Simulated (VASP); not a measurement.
# BN (Fmm2) in VASP: further runs

The runs below take BN through single point, with LDA.

All numbers are computed with VASP 6.6.1; they aren't measurements. Logs are shortened: lines on timing, memory, paths and dates and some standing lists are left out, and cuts for length are marked.

### Step 1. The cell of the first run

The structure is orthorhombic, space group Fmm2 (No. 42). Conventional cell: a = 2.704 Å, b = 6.969 Å, c = 4.260 Å, α = 90.00°, β = 90.00°, γ = 90.00°. B (site symmetry mm2) has 3 N at 1.41 to 1.72 Å within 1.9 Å. N (site symmetry mm2) has 3 B at 1.41 to 1.72 Å within 1.9 Å.

### Step 2. Single point, LDA (strained)

INCAR

```
ALGO = Normal ; EDIFF = 1E-6
ENCUT = 600 ; GGA_COMPAT = F
ISIF = 2 ; ISMEAR = 0
LASPH = T ; LCHARG = F
LREAL = F ; LWAVE = F
NBANDS = 11 ; NELM = 120
PREC = Accurate ; SIGMA = 0.02
```

KPOINTS

```
k-points
0
Gamma
  12 12 12
```

POSCAR

```
BN
1.0
    0.0000000000      3.4845502572      2.1299391772
    1.3519128639      0.0000000000      2.1299391772
    1.3519128639      3.4845502572      0.0000000000
B N
1 1
Direct
    0.0346732303      0.0346732303      0.9653267697
    0.6320267597      0.6320267597      0.3679732403
```

Potentials or basis: VASP PAW LDA potentials, release 64 (B, N).

The run is started by

```sh
> cat potpaw_LDA.64/B/POTCAR potpaw_LDA.64/N/POTCAR > POTCAR
> mpirun -np 1 vasp_std > vasp.out
```

OUTCAR:

```text
EDIFF = 1E-6
   ENCUT = 600
   ISIF = 2
   ISMEAR = 0
   LASPH = T
   LREAL = F
   NELM = 120
   PREC = Accurate

 ion  position               nearest neighbor table
   1  0.035  0.035  0.965-   2 1.41   2 1.41   2 1.72
   2  0.632  0.632  0.368-   1 1.41   1 1.41   1 1.72

  LATTYP: Found a face centered orthorhombic cell.
 ALAT       =     2.7038257278
 B/A-ratio  =     1.5755003404
 C/A-ratio  =     2.5774961910

  Lattice vectors:

 A1 = (  -0.0000000000,   3.4845502572,   2.1299391772)
 A2 = (  -1.3519128639,   3.4845502572,   0.0000000000)
 A3 = (  -1.3519128639,   0.0000000000,   2.1299391772)

Analysis of symmetry for initial positions (statically):
=====================================================================
 Subroutine PRICEL returns:
 Original cell was already a primitive cell.

 Routine SETGRP: Setting up the symmetry group for a
 face centered orthorhombic supercell.

 Subroutine GETGRP returns: Found  4 space group operations
 (whereof  4 operations were pure point group operations)
 out of a pool of  8 trial point group operations.

The static configuration has the point symmetry C_2v.

Analysis of symmetry for dynamics (positions and initial velocities):
=====================================================================
 Subroutine PRICEL returns:
 Original cell was already a primitive cell.

 Routine SETGRP: Setting up the symmetry group for a
 face centered orthorhombic supercell.

 Subroutine GETGRP returns: Found  4 space group operations
 (whereof  4 operations were pure point group operations)
 out of a pool of  8 trial point group operations.

The dynamic configuration has the point symmetry C_2v.

 Subroutine INISYM returns: Found  4 space group operations
 (whereof  4 operations are pure point group operations),
 and found     1 'primitive' translations

----------------------------------------------------------------------------------------

                                     Primitive cell

  volume of cell :      20.0675

  direct lattice vectors                    reciprocal lattice vectors
     0.000000000  3.484550257  2.129939177    -0.369846322  0.143490541  0.234748487
     1.351912864  0.000000000  2.129939177     0.369846322 -0.143490541  0.234748487
     1.351912864  3.484550257  0.000000000     0.369846322  0.143490541 -0.234748487

  length of vectors
     4.083960259  2.522758270  3.737614063     0.460958446  0.460958446  0.460958446

  position of ions in fractional coordinates (direct lattice)
     0.034673230  0.034673230  0.965326770
     0.632026760  0.632026760  0.367973240

  ion indices of the primitive-cell ions
   primitive index   ion index
                 1           1
                 2           2

----------------------------------------------------------------------------------------

 KPOINTS: k-points

Automatic generation of k-mesh.
 Grid dimensions read from file:
 generate k-points for:   12   12   12

 Generating k-lattice:

  Cartesian coordinates                     Fractional coordinates (reciprocal lattice)
    -0.030820527  0.011957545  0.019562374     0.083333333  0.000000000 -0.000000000
     0.030820527 -0.011957545  0.019562374     0.000000000  0.083333333  0.000000000
     0.030820527  0.011957545 -0.019562374    -0.000000000  0.000000000  0.083333333

  Length of vectors
     0.038413204  0.038413204  0.038413204

  Shift w.r.t. Gamma in fractional coordinates (k-lattice)
     0.000000000  0.000000000  0.000000000

 Subroutine IBZKPT returns following result:
 ===========================================

 Found    280 irreducible k-points:

 Following reciprocal coordinates:
            Coordinates               Weight
  0.000000  0.000000  0.000000      1.000000
  0.083333  0.000000  0.000000      8.000000
  0.166667  0.000000  0.000000      8.000000
  0.250000  0.000000  0.000000      8.000000
  0.333333  0.000000  0.000000      8.000000
  0.416667  0.000000 -0.000000      8.000000
[... 16 lines left out ...]
  0.500000  0.166667  0.000000      8.000000
 -0.416667  0.166667  0.000000      8.000000
 [... further k-points ...]
   k-points           NKPTS =    280   k-points in BZ     NKDIM =    280   number of bands    NBANDS=     11
   number of dos      NEDOS =    301   number of ions     NIONS =      2
   total plane-waves  NPLWV =  21600
   dimension x,y,z NGX =    36 NGY =   20 NGZ =   30
   dimension x,y,z NGXF=    72 NGYF=   40 NGZF=   60
   ions per type =               1   1
   NGX,Y,Z   is equivalent  to a cutoff of  14.65, 13.18, 13.34 a.u.
   NGXF,Y,Z  is equivalent  to a cutoff of  29.31, 26.36, 26.69 a.u.
 SYSTEM =  unknown system
   PREC   = accura    normal or accurate (medium, high low for compatibility)
   ISTART =      0    job   : 0-new  1-cont  2-samecut
   ICHARG =      2    charge: 1-file 2-atom 10-const
   ISPIN  =      1    spin polarized calculation?
   LNONCOLLINEAR =      F non collinear calculations
   LSORBIT =      F    spin-orbit coupling
   LASPH  =      T    aspherical Exc in radial PAW
   ENCUT  =  600.0 eV  44.10 Ry    6.64 a.u.   8.16  5.04  7.46*2*pi/ulx,y,z
   NELM   =    120;   NELMIN=  2; NELMDL= -5     # of ELM steps
   EDIFF  = 0.1E-05   stopping-criterion for ELM
   LREAL  =      F    real-space projection
   EDIFFG = 0.1E-04   stopping-criterion for IOM
   NSW    =      0    number of steps for IOM
   IBRION =     -1    ionic relax: 0-MD 1-quasi-New 2-CG
   NFREE  =      0    steps in history (QN), initial steepest desc. (CG)
   ISIF   =      2    stress and relaxation
   ISYM   =      2    0-nonsym 1-usesym 2-fastsym
   POTIM  = 0.5000    time-step for ionic-motion
   TEBEG  =    0.0;   TEEND  =   0.0 temperature during run
   PSTRESS=    0.0 pullay stress
   NELECT =       8.0000    total number of electrons
   NUPDOWN=      -1.0000    fix difference up-down
   EMIN   =  10.00;   EMAX   =-10.00  energy-range for DOS
   EFERMI =   0.00;   METHOD = LEGACY
   ISMEAR =     0;   SIGMA  =   0.02  broadening in eV -4-tet -1-fermi 0-gaus
   EFERMI_NEDOS =   21; number of points for ismear=-14 and -15
   IALGO  =     38    algorithm
   IMIX   =      4    mixing-type and parameters
     AMIX     =   0.40;   BMIX     =  1.00
     AMIX_MAG =   1.60;   BMIX_MAG =  1.00
  volume/ion in A,a.u.               =      10.03        67.71
  Fermi-wavevector in a.u.,A,eV,Ry     =   1.204871  2.276876 19.751776  1.451715
  Thomas-Fermi vector in A             =   2.340584
   LORBIT       =      0    0 simple, 1 ext, 2 COOP (PROOUT), +10 PAW based schemes
   GGA     = CA    functional components
   LHFCALC =     F    Hartree Fock is set to
   AEXX    =    0.0000 exact exchange contribution
   IVDW    =     0    specifies the selected vdW correction
   LEPSILON=     F    determine dielectric tensor
   LRPA    =     F    only Hartree local field effects (RPA)
 non-spin polarized calculation
 Gauss-broadening in eV      SIGMA  =   0.02
  energy-cutoff  :      600.00
  volume of cell :       20.07
 maximum number of plane-waves:       692
 NGX is ok and might be reduce to    36

 number of electron       8.0000000 magnetization

 Free energy of the ion-electron system (eV)
  ---------------------------------------------------
  ext. energy  EPLUGINS =         0.00000000
  ---------------------------------------------------
  free energy    TOTEN  =       -18.05977668 eV

  energy without entropy =      -18.05977668  energy(sigma->0) =      -18.05977668

 E-fermi :   3.1396     XC(G=0): -10.0642

 val. band max:        3.0322482891   @ k =   0.2500   0.0000   0.2500
 cond. band min:       4.8299721277   @ k =   0.5000   0.0000   0.0000
 fundamental gap:      1.7977238387
 Fermi energy:         3.1395932846

 k-point     1 :       0.0000    0.0000    0.0000
  band No.  band energies     occupation
      1     -15.5883      2.00000
      2      -2.8128      2.00000
      3      -2.5009      2.00000
      4       3.0308      2.00000
      5       6.0029      0.00000
      6      10.2360      0.00000
      7      13.0221      0.00000
      8      13.9144      0.00000
      9      16.0475      0.00000
     10      25.1164      0.00000
     11      26.6326      0.00000

 k-point     2 :       0.0833    0.0000    0.0000
  band No.  band energies     occupation
      1     -15.4697      2.00000
      2      -3.0603      2.00000
      3      -2.3834      2.00000
      4       2.6161      2.00000
      5       6.3092      0.00000
      6      10.1662      0.00000
      7      12.5078      0.00000
      8      14.1610      0.00000
      9      16.6833      0.00000
     10      25.2838      0.00000
     11      25.4337      0.00000

 k-point     3 :       0.1667    0.0000    0.0000
  band No.  band energies     occupation
      1     -15.1224      2.00000
      2      -3.7639      2.00000
      3      -2.0271      2.00000
      4       1.6839      2.00000
      5       7.1103      0.00000
      6      10.0374      0.00000
      7      11.1918      0.00000
      8      14.8393      0.00000
      9      18.2222      0.00000
     10      23.0012      0.00000
     11      26.1024      0.00000

 k-point     4 :       0.2500    0.0000    0.0000
  band No.  band energies     occupation
      1     -14.5775      2.00000
      2      -4.8089      2.00000
      3      -1.4312      2.00000
      4       0.7123      2.00000
      5       8.0300      0.00000
      6       9.5461      0.00000
      7      10.0878      0.00000
      8      15.8355      0.00000
      9      19.9249      0.00000
     10      21.2001      0.00000
     11      25.8366      0.00000

 k-point     5 :       0.3333    0.0000    0.0000
  band No.  band energies     occupation
      1     -13.9076      2.00000
      2      -5.9910      2.00000
      3      -0.6215      2.00000
      4      -0.0362      2.00000
      5       7.1462      0.00000
      6       9.2635      0.00000
      7      10.8461      0.00000
      8      16.9117      0.00000
      9      19.4180      0.00000
     10      21.7118      0.00000
     11      25.1009      0.00000
[... 211 lines left out ...]
 k-point    21 :       0.3333    0.1667    0.0000
  band No.  band energies     occupation
      1     -14.0094      2.00000
      2      -4.9629      2.00000
      3      -1.3664      2.00000
      4      -0.8723      2.00000
      5       8.5290      0.00000
      6       9.6159      0.00000
      7      10.4081      0.00000
      8      15.6486      0.00000
      9      19.6814      0.00000
     10      21.4780      0.00000
     11      24.3117      0.00000

 k-point    22 :       0.4167    0.1667    0.0000
  band No.  band energies     occupation
      1     -13.3487      2.00000
      2      -6.0899      2.00000
      3      -1.9498      2.00000
      4      -0.1050      2.00000
      5       7.5464      0.00000
      6      10.3011      0.00000
      7      10.7557      0.00000
      8      15.8866      0.00000
      9      18.4391      0.00000
     10      22.1996      0.00000
     11      23.8453      0.00000

 k-point    23 :       0.5000    0.1667    0.0000
  band No.  band energies     occupation
      1     -12.8127      2.00000
      2      -6.9196      2.00000
      3      -2.3445      2.00000
      4       0.6872      2.00000
      5       5.9002      0.00000
      6      11.1350      0.00000
      7      12.0593      0.00000
      8      16.0975      0.00000
      9      17.9645      0.00000
     10      21.1508      0.00000
     11      23.5736      0.00000

 k-point    24 :      -0.4167    0.1667    0.0000
  band No.  band energies     occupation
      1     -12.7128      2.00000
      2      -7.0794      2.00000
      3      -2.4751      2.00000
      4       1.0383      2.00000
      5       5.0734      0.00000
      6      11.3854      0.00000
      7      13.4627      0.00000
      8      15.9007      0.00000
      9      18.3437      0.00000
     10      20.5393      0.00000
     11      22.7068      0.00000

 [... further k-points ...]
[... 5 lines left out ...]
  --------------------------------------------------------------------------------------
  -------------------------------------------------------------------------------------
  Total       -4.6117796     -0.2236276     -0.8525002      0.0000000      0.0000000      0.0000000
  in kB     -368.2023006    -17.8543213    -68.0632094      0.0000000      0.0000000      0.0000000
  external PRESSURE =    -151.3732771 kB  Pullay stress =       0.0000000 kB

 VOLUME and BASIS-vectors are now :
 -----------------------------------------------------------------------------
  energy-cutoff  :      600.00
  volume of cell :       20.07
      direct lattice vectors                 reciprocal lattice vectors
     0.000000000  3.484550257  2.129939177    -0.369846322  0.143490541  0.234748487
     1.351912864  0.000000000  2.129939177     0.369846322 -0.143490541  0.234748487
     1.351912864  3.484550257  0.000000000     0.369846322  0.143490541 -0.234748487

 POSITION                                       TOTAL-FORCE (eV/Angst)
 -----------------------------------------------------------------------------------
      1.35191      3.48455      0.14770         0.000000      0.000000     -5.258664
      1.35191      3.48455      2.69236         0.000000      0.000000      5.258664
 -----------------------------------------------------------------------------------
    total drift:                               -0.000001      0.000001      0.000351

  FREE ENERGIE OF THE ION-ELECTRON SYSTEM (eV)
  ---------------------------------------------------
  free  energy   TOTEN  =       -18.0597766837 eV

  energy  without entropy=      -18.0597766837  energy(sigma->0) =      -18.05977668
```

It took 54 s on 1 thread of Intel Xeon Platinum 8259CL at 2.50GHz (Skylake/Cascade Lake), shared host; peak memory 0.19 GiB.

What came out:

* Free energy: -18.0598 eV
* Pressure: -15.1 GPa
* Largest force: 5.259 eV/Å
* Band gap on the k mesh: 1.80 eV (least direct gap 2.97 eV)

Forces in eV/Å, atoms in the order of the input:
```
B    0.000  0.000 -5.259
N    0.000  0.000  5.259
```

Stress tensor (GPa, compression positive):
```
-36.82   0.00   0.00
  0.00  -1.79   0.00
  0.00   0.00  -6.81
```

Levels at points of the mesh, in eV from the valence-band top:
```
           k point  band 2  band 3  band 4  band 5  band 6  band 7
(0.00, 0.00, 0.00)   -5.85   -5.53    0.00    2.97    7.20    9.99
(0.50, 0.00, 0.00)  -10.45   -3.67   -2.27    1.80    6.28   10.45
(0.50, 0.50, 0.00)   -9.43   -7.87   -2.31    5.12    6.14   10.83
(0.50, 0.00, 0.50)   -7.34   -5.87    0.00    7.21    7.55    8.47
(0.00, 0.50, 0.50)   -9.23   -7.91   -3.29    4.34    5.27   10.62
```

Caveat: the cell differs from its parent crystal (strained); the stress differs along the axes, from -37 to -2 GPa; forces of over 1 eV/Å act on the atoms, so gaps and moduli don't describe the material at rest. A k mesh can miss the band edges.

(Part 1 of 2 ends here.)
